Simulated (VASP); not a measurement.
Wanted: the native input for a VASP 6.6.1 run.

- Task: single point
- Functional: PBE
- Potentials or basis: VASP PAW PBE potentials, release 64 (Sb, As)
- Cutoff: 500 eV
- k mesh: 6 × 6 × 6
- Occupations: gaussian, width 0.1 eV
- Spin: no spin polarisation
- Dipole correction: no
- Further INCAR settings: ALGO = Normal; EDIFF = 1e-06; NBANDS = 18

The structure of Sb3As lies in POSCAR:

```
Sb3As
1.0
   -2.2723601679      2.2723601679      5.0759214140
    2.2723601679     -2.2723601679      5.0759214140
    2.2723601679      2.2723601679     -5.0759214140
Sb As
3 1
Direct
    0.5000000000      0.5000000000      0.0000000000
    0.2500000000      0.7500000000      0.5000000000
    0.7500000000      0.2500000000      0.5000000000
    0.0000000000      0.0000000000      0.0000000000
```

One way to write it, as run:

INCAR

```
PREC = Accurate ; ENCUT = 500
EDIFF = 1E-6 ; ISMEAR = 0
SIGMA = 0.1 ; LREAL = F
LASPH = T ; NELM = 120
ALGO = Normal ; ISIF = 2
LWAVE = F ; LCHARG = F
GGA = PE ; NBANDS = 18
GGA_COMPAT = F
```

KPOINTS

```
Automatic mesh
0
Gamma
  6 6 6
```

Potentials or basis: VASP PAW PBE potentials, release 64 (Sb, As).

The run is started by

```bash
$ cat potpaw_PBE.64/Sb/POTCAR potpaw_PBE.64/As/POTCAR > POTCAR
$ mpirun -np 1 vasp_std > vasp.out
```

Results of the run:

* Pressure: -2.0 GPa
* Band gap on the k mesh: zero (bands 10 and 11 overlap by 1.69 eV)

Caveat: spin-orbit coupling is left out, which moves the levels of the heavy elements.

Wall time 60 s on 1 thread of Intel Xeon 8481C, with other jobs on the host, peak memory 0.33 GiB.
